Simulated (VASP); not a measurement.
# CoSi (P2_13) in VASP: a series of runs

CoSi is run at these levels: PBEsol; tasks: single point.

Everything below comes from runs of VASP 6.6.1. Logs are shortened: lines on timing, memory, paths and dates and some standing lists are left out, and cuts for length are marked.

## Step 1: The cell of the first run

Symmetry: P2_13, No. 198, cubic system. The conventional cell has a = 4.203 Å, b = 4.203 Å, c = 4.203 Å, α = 90.00°, β = 90.00°, γ = 90.00°. Within 2.9 Å of Co (site symmetry 3) lie 7 Si at 2.21 to 2.29 Å and 6 Co at 2.59 Å. Within 2.9 Å of Si (site symmetry 3) lie 7 Co at 2.21 to 2.29 Å and 6 Si at 2.60 Å.

## Step 2: Single point, PBEsol (9.28 Å³/atom)

Input file INCAR:

```
SYSTEM = CoSi
PREC = Accurate ; ENCUT = 520
EDIFF = 1E-6 ; ISMEAR = 0
SIGMA = 0.1 ; LREAL = .False.
LASPH = .True. ; NELM = 60
ALGO = Normal ; ISIF = 2
LWAVE = .False. ; LCHARG = .False.
GGA = PS ; NBANDS = 36
```

Input file KPOINTS:

```
Automatic mesh
0
Gamma
  8 8 8
  0 0 0
```

Input file POSCAR:

```
CoSi
1.0
    4.2028662984      0.0000000000      0.0000000000
    0.0000000000      4.2028662984      0.0000000000
    0.0000000000      0.0000000000      4.2028662984
Co Si
4 4
Direct
    0.1484034667      0.1484034667      0.1484034667
    0.3515965333      0.8515965333      0.6484034667
    0.6484034667      0.3515965333      0.8515965333
    0.8515965333      0.6484034667      0.3515965333
    0.8445311786      0.8445311786      0.8445311786
    0.6554688214      0.1554688214      0.3445311786
    0.3445311786      0.6554688214      0.1554688214
    0.1554688214      0.3445311786      0.6554688214
```

Potentials or basis: VASP PAW PBE potentials, release 64 (Co, Si).

The run is started by

```bash
> cat potpaw_PBE.64/Co/POTCAR potpaw_PBE.64/Si/POTCAR > POTCAR
> mpirun -np 1 vasp_std > vasp.out
```

OUTCAR:

```text
SYSTEM = CoSi
   PREC = Accurate
   ENCUT = 520
   EDIFF = 1E-6
   ISMEAR = 0
   LREAL = .False.
   LASPH = .True.
   NELM = 60
   ISIF = 2
   GGA = PS

 ion  position               nearest neighbor table
   1  0.148  0.148  0.148-   5 2.21   6 2.23   7 2.23   8 2.23   7 2.29   8 2.29   6 2.29   3 2.59
                             4 2.59   2 2.59   2 2.59   4 2.59   3 2.59
   2  0.352  0.852  0.648-   6 2.21   5 2.23   7 2.23   8 2.23   7 2.29   8 2.29   5 2.29   1 2.59
                             1 2.59   3 2.59   3 2.59   4 2.59   4 2.59
   3  0.648  0.352  0.852-   7 2.21   6 2.23   5 2.23   8 2.23   8 2.29   6 2.29   5 2.29   1 2.59
                             4 2.59   2 2.59   2 2.59   4 2.59   1 2.59
   4  0.852  0.648  0.352-   8 2.21   6 2.23   7 2.23   5 2.23   6 2.29   5 2.29   7 2.29   1 2.59
                             3 2.59   2 2.59   1 2.59   2 2.59   3 2.59
   5  0.845  0.845  0.845-   1 2.21   2 2.23   3 2.23   4 2.23   3 2.29   4 2.29   2 2.29   6 2.60
                             7 2.60   8 2.60   6 2.60   8 2.60   7 2.60
   6  0.655  0.155  0.345-   2 2.21   1 2.23   3 2.23   4 2.23   3 2.29   4 2.29   1 2.29   8 2.60
                             5 2.60   5 2.60   7 2.60   7 2.60   8 2.60
   7  0.345  0.655  0.155-   3 2.21   2 2.23   1 2.23   4 2.23   4 2.29   2 2.29   1 2.29   8 2.60
                             5 2.60   8 2.60   6 2.60   6 2.60   5 2.60
   8  0.155  0.345  0.655-   4 2.21   2 2.23   3 2.23   1 2.23   2 2.29   1 2.29   3 2.29   7 2.60
                             5 2.60   7 2.60   5 2.60   6 2.60   6 2.60

  LATTYP: Found a simple cubic cell.
 ALAT       =     4.2028662984

  Lattice vectors:

 A1 = (   4.2028662984,   0.0000000000,   0.0000000000)
 A2 = (   0.0000000000,   4.2028662984,   0.0000000000)
 A3 = (   0.0000000000,   0.0000000000,   4.2028662984)

Analysis of symmetry for initial positions (statically):
=====================================================================
 Subroutine PRICEL returns:
 Original cell was already a primitive cell.

 Routine SETGRP: Setting up the symmetry group for a
 simple cubic supercell.

 Subroutine GETGRP returns: Found 12 space group operations
 (whereof  3 operations were pure point group operations)
 out of a pool of 48 trial point group operations.

The static configuration has the point symmetry C_3 .
 The point group associated with its full space group is T   .

Analysis of symmetry for dynamics (positions and initial velocities):
=====================================================================
 Subroutine PRICEL returns:
 Original cell was already a primitive cell.

 Routine SETGRP: Setting up the symmetry group for a
 simple cubic supercell.

 Subroutine GETGRP returns: Found 12 space group operations
 (whereof  3 operations were pure point group operations)
 out of a pool of 48 trial point group operations.
[... 120 lines left out ...]
   ISIF   =      2    stress and relaxation
   ISYM   =      2    0-nonsym 1-usesym 2-fastsym
   POTIM  = 0.5000    time-step for ionic-motion
   TEBEG  =    0.0;   TEEND  =   0.0 temperature during run
   PSTRESS=    0.0 pullay stress
   NELECT =      52.0000    total number of electrons
   NUPDOWN=      -1.0000    fix difference up-down
   EMIN   =  10.00;   EMAX   =-10.00  energy-range for DOS
   EFERMI =   0.00;   METHOD = LEGACY
   ISMEAR =     0;   SIGMA  =   0.10  broadening in eV -4-tet -1-fermi 0-gaus
   EFERMI_NEDOS =   21; number of points for ismear=-14 and -15
   IALGO  =     38    algorithm
   IMIX   =      4    mixing-type and parameters
     AMIX     =   0.40;   BMIX     =  1.00
     AMIX_MAG =   1.60;   BMIX_MAG =  1.00
  volume/ion in A,a.u.               =       9.28        62.62
  Fermi-wavevector in a.u.,A,eV,Ry     =   1.453886  2.747446 28.759786  2.113785
  Thomas-Fermi vector in A             =   2.571101
   LORBIT       =      0    0 simple, 1 ext, 2 COOP (PROOUT), +10 PAW based schemes
   GGA     = PS    functional components
   LHFCALC =     F    Hartree Fock is set to
   AEXX    =    0.0000 exact exchange contribution
   IVDW    =     0    specifies the selected vdW correction
   LEPSILON=     F    determine dielectric tensor
   LRPA    =     F    only Hartree local field effects (RPA)
 non-spin polarized calculation
 Gauss-broadening in eV      SIGMA  =   0.10
  energy-cutoff  :      520.00
  volume of cell :       74.24
 maximum number of plane-waves:      2021
   NGX = 15   NGY = 15   NGZ = 15

 number of electron      52.0000028 magnetization

 Free energy of the ion-electron system (eV)
  ---------------------------------------------------
  ext. energy  EPLUGINS =         0.00000000
  ---------------------------------------------------
  free energy    TOTEN  =       -58.64767413 eV

  energy without entropy =      -58.64276645  energy(sigma->0) =      -58.64522029

 E-fermi :  14.6124     XC(G=0): -13.7968

 val. band max:       14.6121940628   @ k =   0.5000   0.5000   0.3750
 cond. band min:      14.7797227208   @ k =   0.3750   0.3750   0.3750
 fundamental gap:      0.1675286580
 Fermi energy:        14.6123501137

 k-point     1 :       0.0000    0.0000    0.0000
  band No.  band energies     occupation
      1      -0.4554      2.00000
      2       5.6016      2.00000
      3       5.6016      2.00000
      4       5.6016      2.00000
      5       8.3149      2.00000
      6       8.3149      2.00000
[... 925 lines left out ...]
     35      20.1031      0.00000
     36      21.2161      0.00000

 [... further k-points ...]
[... 5 lines left out ...]
  --------------------------------------------------------------------------------------
  -------------------------------------------------------------------------------------
  Total       19.3844228     19.3844228     19.3844228      0.0000000     -0.0000000      0.0000000
  in kB      418.3374391    418.3374391    418.3374391      0.0000000     -0.0000000      0.0000000
  external PRESSURE =     418.3374391 kB  Pullay stress =       0.0000000 kB

 VOLUME and BASIS-vectors are now :
 -----------------------------------------------------------------------------
  energy-cutoff  :      520.00
  volume of cell :       74.24
      direct lattice vectors                 reciprocal lattice vectors
     4.202866298  0.000000000  0.000000000     0.237932860  0.000000000  0.000000000
     0.000000000  4.202866298  0.000000000     0.000000000  0.237932860  0.000000000
     0.000000000  0.000000000  4.202866298     0.000000000  0.000000000  0.237932860

 POSITION                                       TOTAL-FORCE (eV/Angst)
 -----------------------------------------------------------------------------------
      0.62372      0.62372      0.62372         0.003923      0.003923      0.003923
      1.47771      3.57915      2.72515        -0.003923     -0.003923      0.003923
      2.72515      1.47771      3.57915         0.003923     -0.003923     -0.003923
      3.57915      2.72515      1.47771        -0.003923      0.003923     -0.003923
      3.54945      3.54945      3.54945         0.001886      0.001886      0.001886
      2.75485      0.65341      1.44802        -0.001886     -0.001886      0.001886
      1.44802      2.75485      0.65341         0.001886     -0.001886     -0.001886
      0.65341      1.44802      2.75485        -0.001886      0.001886     -0.001886
 -----------------------------------------------------------------------------------
    total drift:                               -0.000000      0.000000     -0.000000

  FREE ENERGIE OF THE ION-ELECTRON SYSTEM (eV)
  ---------------------------------------------------
  free  energy   TOTEN  =       -58.6476741316 eV

  energy  without entropy=      -58.6427664492  energy(sigma->0) =      -58.64522029
```

OSZICAR:

```text
N       E                     dE             d eps       ncg     rms          rms(c)
DAV:   1     0.371994106998E+03    0.37199E+03   -0.22108E+04  3240   0.172E+03
DAV:   2    -0.329652183891E+02   -0.40496E+03   -0.38610E+03  3240   0.378E+02
DAV:   3    -0.640561220397E+02   -0.31091E+02   -0.29873E+02  3512   0.127E+02
DAV:   4    -0.652308110566E+02   -0.11747E+01   -0.11642E+01  4164   0.231E+01
DAV:   5    -0.652695709383E+02   -0.38760E-01   -0.38733E-01  4328   0.401E+00    0.354E+01
DAV:   6    -0.675697934032E+02   -0.23002E+01   -0.10071E+02  4160   0.133E+02    0.222E+01
DAV:   7    -0.588472598197E+02    0.87225E+01   -0.43289E+01  3748   0.963E+01    0.103E+01
DAV:   8    -0.587468360459E+02    0.10042E+00   -0.32115E+00  3836   0.119E+01    0.293E+00
DAV:   9    -0.586532228180E+02    0.93613E-01   -0.22147E-01  4660   0.573E+00    0.991E-01
DAV:  10    -0.586491627888E+02    0.40600E-02   -0.21361E-02  4312   0.106E+00    0.373E-01
DAV:  11    -0.586477078906E+02    0.14549E-02   -0.21320E-03  5248   0.526E-01    0.976E-02
DAV:  12    -0.586476754074E+02    0.32483E-04   -0.32843E-04  4084   0.213E-01    0.329E-02
DAV:  13    -0.586476790350E+02   -0.36276E-05   -0.40165E-05  3988   0.346E-02    0.329E-02
DAV:  14    -0.586476740079E+02    0.50272E-05   -0.14289E-05  4692   0.386E-02    0.402E-03
DAV:  15    -0.586476741316E+02   -0.12372E-06   -0.99809E-07  1888   0.733E-03
   1 F= -.58647674E+02 E0= -.58645220E+02  d E =-.490768E-02
```

Wall time 78 s (1 thread of Intel Xeon Platinum 8488C (Sapphire Rapids), shared host); peak memory 0.22 GiB.

Results:

```yaml
Free_energy: -58.6477 eV
Pressure: 41.8 GPa
Largest_force: 0.007 eV/Å
Band_gap_on_the_k_mesh: zero (bands 26 and 27 overlap by 0.27 eV)
```

Forces on the atoms (eV/Å):
```
Co   0.004  0.004  0.004
Co  -0.004 -0.004  0.004
Co   0.004 -0.004 -0.004
Co  -0.004  0.004 -0.004
Si   0.002  0.002  0.002
Si  -0.002 -0.002  0.002
Si   0.002 -0.002 -0.002
Si  -0.002  0.002 -0.002
```

Levels at points of the mesh, in eV from the Fermi level:
```
           k point  band 24  band 25  band 26  band 27  band 28  band 29
(0.00, 0.00, 0.00)    -0.99    -0.01    -0.01    -0.01     3.27     3.27
(0.50, 0.00, 0.00)    -0.80    -0.62    -0.62     1.21     1.21     2.07
(0.50, 0.50, 0.00)    -1.25    -0.06    -0.06     0.78     0.78     2.66
(0.50, 0.50, 0.50)    -1.57    -0.28    -0.28    -0.28    -0.28     6.50
```

Caveat: the cell stands under pressure; the PAW data sets were made with another functional, which shifts forces and pressure a little; the run has no spin polarisation. Spin polarisation is off, so any magnetic state and its effect on volume and gap are missing.

## Step 3: Single point, PBEsol (9.60 Å³/atom)

This run uses another cell than the first one, of 9.60 Å³/atom.

Input file INCAR:

```
  PREC = Accurate
  ENCUT = 520
  EDIFF = 1E-6
  ISMEAR = 0
  SIGMA = 0.1
  LREAL = F
  LASPH = T
  NELM = 100
  ALGO = Normal
  ISIF = 2
  LWAVE = F
  LCHARG = F
  GGA = PS
  NBANDS = 36
```

Input file KPOINTS:

```
Automatic mesh
0
Gamma
  8 8 8
```

Input file POSCAR:

```
CoSi
1.0
    4.2500934681      0.0000000000      0.0000000000
    0.0000000000      4.2500934681      0.0000000000
    0.0000000000      0.0000000000      4.2500934681
Co Si
4 4
Direct
    0.1478867652      0.1478867652      0.1478867652
    0.3521132348      0.8521132348      0.6478867652
    0.6478867652      0.3521132348      0.8521132348
    0.8521132348      0.6478867652      0.3521132348
    0.8442669631      0.8442669631      0.8442669631
    0.6557330369      0.1557330369      0.3442669631
    0.3442669631      0.6557330369      0.1557330369
    0.1557330369      0.3442669631      0.6557330369
```

Potentials or basis: VASP PAW PBE potentials, release 64 (Co, Si).

The run is started by

```bash
> cat potpaw_PBE.64/Co/POTCAR potpaw_PBE.64/Si/POTCAR > POTCAR
> mpirun -np 1 vasp_std > vasp.out
```

Run time: 70 s. Hardware: 1 thread of Intel Xeon Platinum 8488C (Sapphire Rapids), shared host; peak memory 0.22 GiB.

The run converged. Its results:

- Free energy: -59.2014 eV
- Pressure: 28.6 GPa
- Largest force: 0.006 eV/Å
- Band gap on the k mesh: zero (bands 26 and 27 overlap by 0.26 eV)

Forces in eV/Å, atoms in the order of the input:
```
Co   0.004  0.004  0.004
Co  -0.004 -0.004  0.004
Co   0.004 -0.004 -0.004
Co  -0.004  0.004 -0.004
Si   0.002  0.002  0.002
Si  -0.002 -0.002  0.002
Si   0.002 -0.002 -0.002
Si  -0.002  0.002 -0.002
```

Levels at points of the mesh, in eV from the Fermi level:
| k point | band 24 | band 25 | band 26 | band 27 | band 28 | band 29 |
| --- | --- | --- | --- | --- | --- | --- |
| (0.00, 0.00, 0.00) | -0.94 | -0.01 | -0.01 | -0.01 | 3.10 | 3.10 |
| (0.50, 0.00, 0.00) | -0.76 | -0.59 | -0.59 | 1.16 | 1.16 | 1.94 |
| (0.50, 0.50, 0.00) | -1.19 | -0.06 | -0.06 | 0.74 | 0.74 | 2.51 |
| (0.50, 0.50, 0.50) | -1.49 | -0.27 | -0.27 | -0.27 | -0.27 | 6.27 |

Caveat: the cell stands under pressure; the PAW data sets were made with another functional, which shifts forces and pressure a little; the run has no spin polarisation.

## Step 4: Single point, PBEsol (9.91 Å³/atom)

This run uses another cell than the first one, of 9.91 Å³/atom.

Input file INCAR:

```
SYSTEM = CoSi
ALGO = Normal
EDIFF = 1E-6
ENCUT = 520
GGA = PS
ISIF = 2
ISMEAR = 0
LASPH = .True.
LCHARG = .False.
LREAL = .False.
LWAVE = .False.
NBANDS = 36
NELM = 100
PREC = Accurate
SIGMA = 0.1
```

Input file KPOINTS:

```
k-points
0
Gamma
  8 8 8
  0 0 0
```

Input file POSCAR:

```
CoSi
1.0
    4.2962937558      0.0000000000      0.0000000000
    0.0000000000      4.2962937558      0.0000000000
    0.0000000000      0.0000000000      4.2962937558
Co Si
4 4
Direct
    0.1472830153      0.1472830153      0.1472830153
    0.3527169847      0.8527169847      0.6472830153
    0.6472830153      0.3527169847      0.8527169847
    0.8527169847      0.6472830153      0.3527169847
    0.8439703217      0.8439703217      0.8439703217
    0.6560296783      0.1560296783      0.3439703217
    0.3439703217      0.6560296783      0.1560296783
    0.1560296783      0.3439703217      0.6560296783
```

The run is started by

```bash
> cat potpaw_PBE.64/Co/POTCAR potpaw_PBE.64/Si/POTCAR > POTCAR
> mpirun -np 1 vasp_std > vasp.out
```

Wall time 62 s (1 thread of Intel Xeon Platinum 8488C (Sapphire Rapids), shared host); peak memory 0.23 GiB.

It converged, with:

```
Free energy            : -59.5634 eV
Pressure               : 17.5 GPa
Largest force          : 0.006 eV/Å
Band gap on the k mesh : zero (bands 26 and 27 overlap by 0.25 eV)
```

Forces on the atoms (eV/Å):
```
Co   0.004  0.004  0.004
Co  -0.004 -0.004  0.004
Co   0.004 -0.004 -0.004
Co  -0.004  0.004 -0.004
Si   0.003  0.003  0.003
Si  -0.003 -0.003  0.003
Si   0.003 -0.003 -0.003
Si  -0.003  0.003 -0.003
```

Levels at points of the mesh, in eV from the Fermi level:
```
           k point  band 22  band 23  band 24  band 25  band 26  band 27  band 28  band 29  band 30  band 31
(0.00, 0.00, 0.00)    -1.05    -0.90    -0.90    -0.01    -0.01    -0.01     2.94     2.94     2.94     3.19
(0.50, 0.00, 0.00)    -1.20    -0.73    -0.73    -0.57    -0.57     1.12     1.12     1.81     1.81     4.59
(0.50, 0.50, 0.00)    -1.69    -1.14    -1.14    -0.06    -0.06     0.69     0.69     2.37     2.37     2.83
(0.50, 0.50, 0.50)    -1.42    -1.42    -1.42    -0.26    -0.26    -0.26    -0.26     6.05     6.05     6.05
```

Caveat: the cell stands under pressure; the PAW data sets were made with another functional, which shifts forces and pressure a little; the run has no spin polarisation. Spin polarisation is off, so any magnetic state and its effect on volume and gap are missing.

## Step 5: Single point, PBEsol (10.23 Å³/atom)

This run uses another cell than the first one, of 10.23 Å³/atom.

Input file INCAR:

```
SYSTEM = CoSi
PREC = Accurate
ENCUT = 520
EDIFF = 1E-6
ISMEAR = 0
SIGMA = 0.1
LREAL = .False.
LASPH = .True.
NELM = 80
ALGO = Normal
ISIF = 2
LWAVE = .False.
LCHARG = .False.
GGA = PS
NBANDS = 36
```

Input file KPOINTS:

```
regular mesh
0
Gamma
  8 8 8
  0 0 0
```

Input file POSCAR:

```
CoSi
1.0
    4.3415212242      0.0000000000      0.0000000000
    0.0000000000      4.3415212242      0.0000000000
    0.0000000000      0.0000000000      4.3415212242
Co Si
4 4
Direct
    0.1465607871      0.1465607871      0.1465607871
    0.3534392129      0.8534392129      0.6465607871
    0.6465607871      0.3534392129      0.8534392129
    0.8534392129      0.6465607871      0.3534392129
    0.8436434922      0.8436434922      0.8436434922
    0.6563565078      0.1563565078      0.3436434922
    0.3436434922      0.6563565078      0.1563565078
    0.1563565078      0.3436434922      0.6563565078
```

The run is started by

```bash
> cat potpaw_PBE.64/Co/POTCAR potpaw_PBE.64/Si/POTCAR > POTCAR
> mpirun -np 1 vasp_std > vasp.out
```

It took 61 s on 1 thread of Intel Xeon Platinum 8488C (Sapphire Rapids), shared host; peak memory 0.24 GiB.

The run converged. Its results:

| Item | Value |
| --- | --- |
| Free energy | -59.7635 eV |
| Pressure | 8.1 GPa |
| Largest force | 0.005 eV/Å |
| Band gap on the k mesh | zero (bands 26 and 27 overlap by 0.24 eV) |

Forces on the atoms (eV/Å):
```
Co   0.003  0.003  0.003
Co  -0.003 -0.003  0.003
Co   0.003 -0.003 -0.003
Co  -0.003  0.003 -0.003
Si   0.003  0.003  0.003
Si  -0.003 -0.003  0.003
Si   0.003 -0.003 -0.003
Si  -0.003  0.003 -0.003
```

Levels at points of the mesh, in eV from the Fermi level:
| k point | band 24 | band 25 | band 26 | band 27 | band 28 | band 29 |
| --- | --- | --- | --- | --- | --- | --- |
| (0.00, 0.00, 0.00) | -0.86 | -0.01 | -0.01 | -0.01 | 2.79 | 2.79 |
| (0.50, 0.00, 0.00) | -0.71 | -0.54 | -0.54 | 1.07 | 1.07 | 1.70 |
| (0.50, 0.50, 0.00) | -1.10 | -0.06 | -0.06 | 0.65 | 0.65 | 2.24 |
| (0.50, 0.50, 0.50) | -1.35 | -0.25 | -0.25 | -0.25 | -0.25 | 5.83 |

Caveat: the cell stands under pressure; the PAW data sets were made with another functional, which shifts forces and pressure a little; the run has no spin polarisation. Spin polarisation is off, so any magnetic state and its effect on volume and gap are missing.

## Step 6: Summary

| cell | gap on the mesh (eV) | pressure (GPa) | largest force (eV/Å) |
| --- | --- | --- | --- |
| a = 4.203 Å, 8 atoms, atomic positions A | none | 41.8 | 0.01 |
| a = 4.250 Å, 8 atoms, atomic positions A | none | 28.6 | 0.01 |
| a = 4.296 Å, 8 atoms, atomic positions B | none | 17.5 | 0.01 |
| a = 4.342 Å, 8 atoms, atomic positions B | none | 8.1 | 0.01 |

Alike in all rows: task single point; level PBEsol; potentials or basis VASP PAW PBE potentials, release 64 (Co, Si); no spin polarisation; k mesh 8 × 8 × 8; cutoff (eV) 520; smearing gaussian 0.1 eV.

Caveats: the cell stands under pressure; the PAW data sets were made with another functional, which shifts forces and pressure a little; the run has no spin polarisation.

Absolute energies hang on the potentials; compare differences alone.
